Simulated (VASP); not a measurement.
KF: single point with r2SCANh+D3(BJ)

Crystal: KF.

```
K F
1.0
     3.25895    0.00000    0.00000
     0.00000    3.25895    0.00000
     0.00000    0.00000    3.25895
K F
1 1
Cartesian
  0.0000 0.0000 0.0000
  1.6295 1.6295 1.6295
```

| Quantity | Value |
| --- | --- |
| Program | VASP 6.6.1 |
| Task | single point |
| Functional | r2SCANh |
| Dispersion | D3(BJ) |
| Potentials or basis | VASP PAW PBE potentials, release 64 (K_sv, F) |
| Cutoff | 520 eV |
| k mesh | 5 × 5 × 5 |
| Occupations | fermi-dirac, width 0.05 eV |
| Spin | no spin polarisation |
| Dipole correction | no |
| Grid for exact exchange (PRECFOCK) | Normal |
| Further INCAR settings | ALGO = Normal; EDIFF = 1e-06; NBANDS = 15 |
| Share of exact exchange | 0.1 |

The pressure is -3.8 GPa, the band gap on the k mesh is 8.18 eV (least direct gap 8.20 eV) and the dispersion energy per atom is -0.099 eV.

Levels at points of the mesh, in eV from the valence-band top:
```
           k point  band 5  band 6  band 7  band 8  band 9  band 10  band 11  band 12
(0.00, 0.00, 0.00)  -10.28   -0.02   -0.02   -0.02    8.18    10.15    10.15    16.07
```

Wall time 25 min on 1 thread of AMD EPYC 7571 (shared host), peak memory 0.14 GiB.

Caveat: three body term missing; the cell stands under tension; the PAW data sets were made with another functional, which shifts forces and pressure a little; an odd mesh through Γ misses points on the zone boundary, where band edges can lie.
